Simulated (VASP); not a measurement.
# PbO (P6_3/mmc) in VASP: further runs

PbO is run at these levels: PBEsol; tasks: single point.

All numbers are computed with VASP 6.6.1; they aren't measurements. Logs are shortened: lines on timing, memory, paths and dates and some standing lists are left out, and cuts for length are marked.

### Step 1. The cell of the first run

Symmetry: P6_3/mmc, No. 194, hexagonal system. Conventional cell: a = 3.566 Å, b = 3.566 Å, c = 6.470 Å, α = 90.00°, β = 90.00°, γ = 120.00°. Within 3.6 Å of Pb (site symmetry -3m) lie 6 O at 2.62 Å and 8 Pb at 3.24 to 3.57 Å. Within 3.6 Å of O (site symmetry -6m2) lie 6 Pb at 2.62 Å and 6 O at 3.57 Å.

### Step 2. Single point, PBEsol

INCAR

```
PREC = Accurate
ENCUT = 600
EDIFF = 1E-6
ISMEAR = -1
SIGMA = 0.02
LREAL = False
LASPH = True
NELM = 120
ALGO = Normal
ISIF = 2
LWAVE = False
LCHARG = False
GGA = PS
NBANDS = 28
GGA_COMPAT = False
```

KPOINTS

```
regular mesh
0
Gamma
  6 6 4
```

POSCAR

```
PbO
1.0
    3.5664584724      0.0000000000      0.0000000000
   -1.7832292362      3.0886436387      0.0000000000
    0.0000000000      0.0000000000      6.4701096501
Pb O
2 2
Direct
    0.0000000000      0.0000000000      0.0000000000
    0.0000000000      0.0000000000      0.5000000000
    0.3333333333      0.6666666667      0.2500000000
    0.6666666667      0.3333333333      0.7500000000
```

Potentials or basis: VASP PAW PBE potentials, release 64 (Pb_d, O).

Started as:

```bash
> cat potpaw_PBE.64/Pb_d/POTCAR potpaw_PBE.64/O/POTCAR > POTCAR
> mpirun -np 1 vasp_std > vasp.out
```

OUTCAR:

```text
PREC = Accurate
   ENCUT = 600
   EDIFF = 1E-6
   ISMEAR = -1
   LREAL = False
   LASPH = True
   NELM = 120
   ISIF = 2
   GGA = PS

 ion  position               nearest neighbor table
   1  0.000  0.000  0.000-   3 2.62   4 2.62   4 2.62   3 2.62   4 2.62   3 2.62   2 3.24   2 3.24

   2  0.000  0.000  0.500-   3 2.62   4 2.62   4 2.62   3 2.62   4 2.62   3 2.62   1 3.24   1 3.24

   3  0.333  0.667  0.250-   1 2.62   2 2.62   1 2.62   2 2.62   1 2.62   2 2.62
   4  0.667  0.333  0.750-   1 2.62   2 2.62   1 2.62   2 2.62   1 2.62   2 2.62

  LATTYP: Found a hexagonal cell.
 ALAT       =     3.5664584724
 C/A-ratio  =     1.8141553309

  Lattice vectors:

 A1 = (   3.5664584724,   0.0000000000,   0.0000000000)
 A2 = (  -1.7832292362,   3.0886436387,   0.0000000000)
 A3 = (   0.0000000000,   0.0000000000,   6.4701096501)

Analysis of symmetry for initial positions (statically):
=====================================================================
 Subroutine PRICEL returns:
 Original cell was already a primitive cell.

 Routine SETGRP: Setting up the symmetry group for a
 hexagonal supercell.

 Subroutine GETGRP returns: Found 24 space group operations
 (whereof 12 operations were pure point group operations)
 out of a pool of 24 trial point group operations.

The static configuration has the point symmetry D_3d.
 The point group associated with its full space group is D_6h.

Analysis of symmetry for dynamics (positions and initial velocities):
=====================================================================
 Subroutine PRICEL returns:
 Original cell was already a primitive cell.

 Routine SETGRP: Setting up the symmetry group for a
 hexagonal supercell.

 Subroutine GETGRP returns: Found 24 space group operations
 (whereof 12 operations were pure point group operations)
 out of a pool of 24 trial point group operations.

The dynamic configuration has the point symmetry D_3d.
 The point group associated with its full space group is D_6h.

 Subroutine INISYM returns: Found 24 space group operations
 (whereof 12 operations are pure point group operations),
 and found     1 'primitive' translations

----------------------------------------------------------------------------------------

                                     Primitive cell

  volume of cell :      71.2716

  direct lattice vectors                    reciprocal lattice vectors
     3.566458472  0.000000000  0.000000000     0.280390199  0.161883357  0.000000000
    -1.783229236  3.088643639  0.000000000     0.000000000  0.323766713  0.000000000
     0.000000000  0.000000000  6.470109650     0.000000000  0.000000000  0.154556886

  length of vectors
     3.566458472  3.566458472  6.470109650     0.323766713  0.323766713  0.154556886

  position of ions in fractional coordinates (direct lattice)
     0.000000000  0.000000000  0.000000000
     0.000000000  0.000000000  0.500000000
     0.333333333  0.666666667  0.250000000
     0.666666667  0.333333333  0.750000000

  ion indices of the primitive-cell ions
   primitive index   ion index
                 1           1
                 2           2
                 3           3
                 4           4

----------------------------------------------------------------------------------------

 KPOINTS: regular mesh

Automatic generation of k-mesh.
 Grid dimensions read from file:
 generate k-points for:    6    6    4

 Generating k-lattice:

  Cartesian coordinates                     Fractional coordinates (reciprocal lattice)
     0.046731700  0.026980559  0.000000000     0.166666667  0.000000000  0.000000000
     0.000000000  0.053961119  0.000000000     0.000000000  0.166666667  0.000000000
     0.000000000  0.000000000  0.038639222     0.000000000  0.000000000  0.250000000

  Length of vectors
     0.053961119  0.053961119  0.038639222

  Shift w.r.t. Gamma in fractional coordinates (k-lattice)
     0.000000000  0.000000000  0.000000000

 Subroutine IBZKPT returns following result:
 ===========================================

 Found     21 irreducible k-points:

 Following reciprocal coordinates:
            Coordinates               Weight
  0.000000  0.000000  0.000000      1.000000
  0.166667  0.000000  0.000000      6.000000
  0.333333  0.000000  0.000000      6.000000
  0.500000  0.000000  0.000000      3.000000
  0.166667  0.166667  0.000000      6.000000
  0.333333  0.166667  0.000000     12.000000
[... 13 lines left out ...]
  0.333333  0.166667  0.500000     12.000000
  0.333333  0.333333  0.500000      2.000000
   k-points           NKPTS =     21   k-points in BZ     NKDIM =     21   number of bands    NBANDS=     28
   number of dos      NEDOS =    301   number of ions     NIONS =      4
   total plane-waves  NPLWV =  42336
   dimension x,y,z NGX =    28 NGY =   28 NGZ =   54
   dimension x,y,z NGXF=    56 NGYF=   56 NGZF=  108
   ions per type =               2   2
   NGX,Y,Z   is equivalent  to a cutoff of  13.05, 13.05, 13.88 a.u.
   NGXF,Y,Z  is equivalent  to a cutoff of  26.10, 26.10, 27.75 a.u.
 SYSTEM =  unknown system
   PREC   = accura    normal or accurate (medium, high low for compatibility)
   ISTART =      0    job   : 0-new  1-cont  2-samecut
   ICHARG =      2    charge: 1-file 2-atom 10-const
   ISPIN  =      1    spin polarized calculation?
   LNONCOLLINEAR =      F non collinear calculations
   LSORBIT =      F    spin-orbit coupling
   LASPH  =      T    aspherical Exc in radial PAW
   ENCUT  =  600.0 eV  44.10 Ry    6.64 a.u.   7.12  7.12 12.92*2*pi/ulx,y,z
   NELM   =    120;   NELMIN=  2; NELMDL= -5     # of ELM steps
   EDIFF  = 0.1E-05   stopping-criterion for ELM
   LREAL  =      F    real-space projection
   EDIFFG = 0.1E-04   stopping-criterion for IOM
   NSW    =      0    number of steps for IOM
   IBRION =     -1    ionic relax: 0-MD 1-quasi-New 2-CG
   NFREE  =      0    steps in history (QN), initial steepest desc. (CG)
   ISIF   =      2    stress and relaxation
   ISYM   =      2    0-nonsym 1-usesym 2-fastsym
   POTIM  = 0.5000    time-step for ionic-motion
   TEBEG  =    0.0;   TEEND  =   0.0 temperature during run
   PSTRESS=    0.0 pullay stress
   NELECT =      40.0000    total number of electrons
   NUPDOWN=      -1.0000    fix difference up-down
   EMIN   =  10.00;   EMAX   =-10.00  energy-range for DOS
   EFERMI =   0.00;   METHOD = LEGACY
   ISMEAR =    -1;   SIGMA  =   0.02  broadening in eV -4-tet -1-fermi 0-gaus
   EFERMI_NEDOS =   21; number of points for ismear=-14 and -15
   IALGO  =     38    algorithm
   IMIX   =      4    mixing-type and parameters
     AMIX     =   0.40;   BMIX     =  1.00
     AMIX_MAG =   1.60;   BMIX_MAG =  1.00
  volume/ion in A,a.u.               =      17.82       120.24
  Fermi-wavevector in a.u.,A,eV,Ry     =   1.350380  2.551848 24.810575  1.823526
  Thomas-Fermi vector in A             =   2.477889
   LORBIT       =      0    0 simple, 1 ext, 2 COOP (PROOUT), +10 PAW based schemes
   GGA     = PS    functional components
   LHFCALC =     F    Hartree Fock is set to
   AEXX    =    0.0000 exact exchange contribution
   IVDW    =     0    specifies the selected vdW correction
   LEPSILON=     F    determine dielectric tensor
   LRPA    =     F    only Hartree local field effects (RPA)
 non-spin polarized calculation
  energy-cutoff  :      600.00
  volume of cell :       71.27
 maximum number of plane-waves:      2418
   NGX = 15   NGY = 15   NGZ = 25

 number of electron      40.0000002 magnetization

 Free energy of the ion-electron system (eV)
  ---------------------------------------------------
  ext. energy  EPLUGINS =         0.00000000
  ---------------------------------------------------
  free energy    TOTEN  =       -21.83943454 eV

  energy without entropy =      -21.83855350  energy(sigma->0) =      -21.83899402

 E-fermi :   6.3251     XC(G=0): -10.8621

 val. band max:        6.2883119701   @ k =   0.5000   0.0000   0.0000
 cond. band min:       6.5228881484   @ k =   0.3333   0.3333   0.0000
 fundamental gap:      0.2345761784
 Fermi energy:         6.3251316572

 k-point     1 :       0.0000    0.0000    0.0000
  band No.  band energies     occupation
      1     -11.2907      2.00000
      2     -10.6705      2.00000
      3     -10.3608      2.00000
      4     -10.1268      2.00000
      5     -10.1268      2.00000
      6     -10.0880      2.00000
[... 20 lines left out ...]
     27      15.8929      0.00000
     28      16.8701      0.00000

 k-point     2 :       0.1667    0.0000    0.0000
  band No.  band energies     occupation
      1     -11.1636      2.00000
      2     -10.9643      2.00000
      3     -10.3349      2.00000
      4     -10.1139      2.00000
      5     -10.1047      2.00000
      6     -10.0713      2.00000
[... 20 lines left out ...]
     27      15.0064      0.00000
     28      16.7216      0.00000

 k-point     3 :       0.3333    0.0000    0.0000
  band No.  band energies     occupation
      1     -11.3450      2.00000
      2     -10.7714      2.00000
      3     -10.3076      2.00000
      4     -10.1493      2.00000
      5     -10.1342      2.00000
      6     -10.0722      2.00000
[... 20 lines left out ...]
     27      14.6122      0.00000
     28      17.4992      0.00000

 k-point     4 :       0.5000    0.0000    0.0000
  band No.  band energies     occupation
      1     -11.4606      2.00000
      2     -10.5630      2.00000
      3     -10.3170      2.00000
      4     -10.1736      2.00000
      5     -10.1533      2.00000
      6     -10.0838      2.00000
[... 485 lines left out ...]
     27      16.3782      0.00000
     28      16.3782      0.00000

 k-point    20 :       0.3333    0.1667    0.5000
  band No.  band energies     occupation
      1     -11.1424      2.00000
      2     -11.1424      2.00000
      3     -10.1175      2.00000
      4     -10.1175      2.00000
      5     -10.0293      2.00000
      6     -10.0293      2.00000
[... 20 lines left out ...]
     27      16.1101      0.00000
     28      16.1101      0.00000

 k-point    21 :       0.3333    0.3333    0.5000
  band No.  band energies     occupation
      1     -11.1453      2.00000
      2     -11.1453      2.00000
      3     -10.0531      2.00000
      4     -10.0531      2.00000
      5     -10.0214      2.00000
      6     -10.0214      2.00000
[... 20 lines left out ...]
     27      17.3723      0.00000
     28      17.3723      0.00000

------------------------ aborting loop because EDIFF is reached ----------------------------------------

  FORCE on cell =-STRESS in cart. coord.  units (eV):
  Direction    XX          YY          ZZ          XY          YZ          ZX
  --------------------------------------------------------------------------------------
  -------------------------------------------------------------------------------------
  Total       -0.8555927     -0.8555927     -0.9973232      0.0000000      0.0000000      0.0000000
  in kB      -19.2336206    -19.2336206    -22.4197049      0.0000000      0.0000000      0.0000000
  external PRESSURE =     -20.2956487 kB  Pullay stress =       0.0000000 kB

 VOLUME and BASIS-vectors are now :
 -----------------------------------------------------------------------------
  energy-cutoff  :      600.00
  volume of cell :       71.27
      direct lattice vectors                 reciprocal lattice vectors
     3.566458472  0.000000000  0.000000000     0.280390199  0.161883357  0.000000000
    -1.783229236  3.088643639  0.000000000     0.000000000  0.323766713  0.000000000
     0.000000000  0.000000000  6.470109650     0.000000000  0.000000000  0.154556886

 POSITION                                       TOTAL-FORCE (eV/Angst)
 -----------------------------------------------------------------------------------
      0.00000      0.00000      0.00000         0.000000      0.000000      0.000000
      0.00000      0.00000      3.23505         0.000000      0.000000      0.000000
     -0.00000      2.05910      1.61753        -0.000000      0.000000      0.000000
      1.78323      1.02955      4.85258         0.000000     -0.000000      0.000000
 -----------------------------------------------------------------------------------
    total drift:                                0.000000     -0.000000      0.000000

  FREE ENERGIE OF THE ION-ELECTRON SYSTEM (eV)
  ---------------------------------------------------
  free  energy   TOTEN  =       -21.8394345447 eV

  energy  without entropy=      -21.8385534968  energy(sigma->0) =      -21.83899402
```

It took 31 s on 1 thread of Intel Xeon (Emerald Rapids), shared host; peak memory 0.21 GiB.

What came out:

```
Free energy            : -21.8394 eV
Pressure               : -2.0 GPa
Band gap on the k mesh : zero (bands 20 and 21 overlap by 0.23 eV)
```

Levels at points of the mesh, in eV from the Fermi level:
```csv
k point,band 16,band 17,band 18,band 19,band 20,band 21,band 22,band 23,band 24,band 25
"(0.00, 0.00, 0.00)",-2.20,-2.20,-1.79,-1.79,-0.16,0.55,6.32,6.32,7.89,7.89
"(0.50, 0.00, 0.00)",-4.49,-3.09,-1.90,-1.53,-0.44,-0.04,3.04,3.87,4.92,6.44
"(0.00, 0.00, 0.50)",-1.99,-1.99,-1.99,-1.81,-1.81,3.58,3.58,6.94,6.94,6.94
"(0.50, 0.00, 0.50)",-3.47,-2.54,-2.54,-2.16,-2.16,2.43,2.43,4.79,4.79,5.75
```

Caveat: semilocal functionals underestimate gaps, and a narrow one can read as zero; the PAW data sets were made with another functional, which shifts forces and pressure a little; spin-orbit coupling is left out, which moves the levels of the heavy elements.

[end of part 1 of 2]

The gap in the log of VASP goes by the Fermi energy; the results here count the filled bands.